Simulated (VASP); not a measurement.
**NiO: single point with PBE**

Crystal: NiO.

```
CELL_PARAMETERS angstrom
2.82883 0.00000 0.00000
0.00000 2.82883 0.00000
0.00000 0.00000 5.01636
ATOMIC_POSITIONS crystal
Ni 0.00000 0.50000 0.50000
Ni 0.50000 0.00000 0.00000
O 0.00000 0.00000 0.25000
O 0.00000 0.00000 0.75000
```

```json
{
 "Program": "VASP 6.6.1",
 "Task": "single point",
 "Functional": "PBE",
 "Potentials or basis": "VASP PAW PBE potentials, release 64 (Ni, O)",
 "Cutoff": "520 eV",
 "k mesh": "6 × 6 × 4",
 "Occupations": "gaussian, width 0.1 eV",
 "Spin": "no spin polarisation",
 "Dipole correction": "no",
 "Further INCAR settings": "ALGO = Normal; EDIFF = 1e-07; NBANDS = 24"
}
```

The pressure is 0.5 GPa and the band gap on the k mesh is zero (bands 16 and 17 overlap by 0.30 eV).

Stress tensor (GPa, compression positive):
```
0.34 0.00 0.00
0.00 0.34 0.00
0.00 0.00 0.80
```

Levels at points of the mesh, in eV from the Fermi level:
| k point | band 14 | band 15 | band 16 | band 17 | band 18 | band 19 |
| --- | --- | --- | --- | --- | --- | --- |
| (0.00, 0.00, 0.00) | -1.23 | -1.10 | -1.10 | 1.50 | 1.50 | 2.69 |
| (0.50, 0.00, 0.00) | -0.90 | -0.63 | -0.19 | 0.98 | 1.16 | 4.22 |
| (0.50, 0.50, 0.00) | -1.28 | -0.54 | 0.17 | 0.17 | 1.92 | 2.43 |
| (0.00, 0.00, 0.50) | -1.16 | -0.57 | -0.57 | 0.81 | 0.81 | 4.53 |
| (0.50, 0.00, 0.50) | -1.19 | -0.98 | -0.42 | 0.91 | 1.54 | 4.69 |
| (0.50, 0.50, 0.50) | -1.06 | -0.04 | -0.04 | 0.43 | 0.43 | 4.64 |

Run time: 28 s on 1 thread of Intel(R) Xeon(R) Platinum 8259CL CPU @ 2.50GHz (Skylake/Cascade Lake), with other jobs on the host, peak memory 0.16 GiB.

Caveat: the k points lie up to 0.37 Å⁻¹ apart; the run has no spin polarisation; semilocal functionals often make such compounds metallic where correlation or magnetic order opens a gap, which also shifts bond lengths. With open d or f shells a metallic result of PBE can be an artefact of self-interaction; +U or a hybrid may open a gap.
